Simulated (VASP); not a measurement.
A run of VASP 6.6.1 is set up as follows.

File INCAR:

```
PREC     = Accurate       # precision mode
ENCUT    = 520            # plane-wave cutoff, eV
EDIFF    = 1E-6           # SCF threshold, eV
ISMEAR   = 0              # smearing method
SIGMA    = 0.05           # smearing width, eV
LREAL    = False          # projectors in reciprocal space
LASPH    = True           # aspherical terms in the spheres
NELM     = 100            # most SCF steps
ALGO     = Normal         # electronic algorithm
ISIF     = 2              # what is computed and relaxed
LWAVE    = False          # write WAVECAR
LCHARG   = True           # write CHGCAR
GGA      = PS             # functional
LELF     = True           # ELF
LVHAR    = True         
NBANDS   = 30             # bands
```

KPOINTS

```
regular mesh
0
Gamma
  6 6 6
```

POSCAR

```
CsPbCl3
1.0
    4.5691863748      1.9498415965      3.2437951379
   -4.5691863748      1.9498415965      3.2437951379
    0.0000000000     -3.8996831929      3.2437951379
Cs Pb Cl
1 1 3
Direct
    0.5000000000      0.5000000000      0.5000000000
    0.0000000000      0.0000000000      0.0000000000
    0.5000000000      0.0001652038      0.9998347962
    0.0001652038      0.9998347962      0.5000000000
    0.9998347962      0.5000000000      0.0001652038
```

Potentials or basis: VASP PAW PBE potentials, release 64 (Cs_sv, Pb_d, Cl).

Launch:

```console
$ cat potpaw_PBE.64/Cs_sv/POTCAR potpaw_PBE.64/Pb_d/POTCAR potpaw_PBE.64/Cl/POTCAR > POTCAR
$ mpirun -np 1 vasp_std > vasp.out
```

What does it give for the pressure?

1.7 GPa.

Estimate the band gap on the k mesh.

0.62 eV.

Forces on the atoms (eV/Å):
```
Cs   0.000  0.000  0.000
Pb  -0.002  0.000  0.000
Cl   0.000 -0.001 -0.001
Cl   0.002  0.000  0.000
Cl   0.000  0.001  0.001
```

Caveat: the cell differs from its parent crystal (strain +0.1500 x Voigt [1, -1, 0, 0, 0, 0]); the stress differs along the axes, from -3 to 6 GPa; the PAW data sets were made with another functional, which shifts forces and pressure a little; spin-orbit coupling is left out, which moves the levels of the heavy elements. A k mesh can miss the band edges.

Timing: the PBEsol single point behind this (5 atoms in its input) took 4.4 min of wall time on one MPI rank of Intel Xeon Platinum 8124M (Skylake/Cascade Lake). The host was shared, so the time is rough.
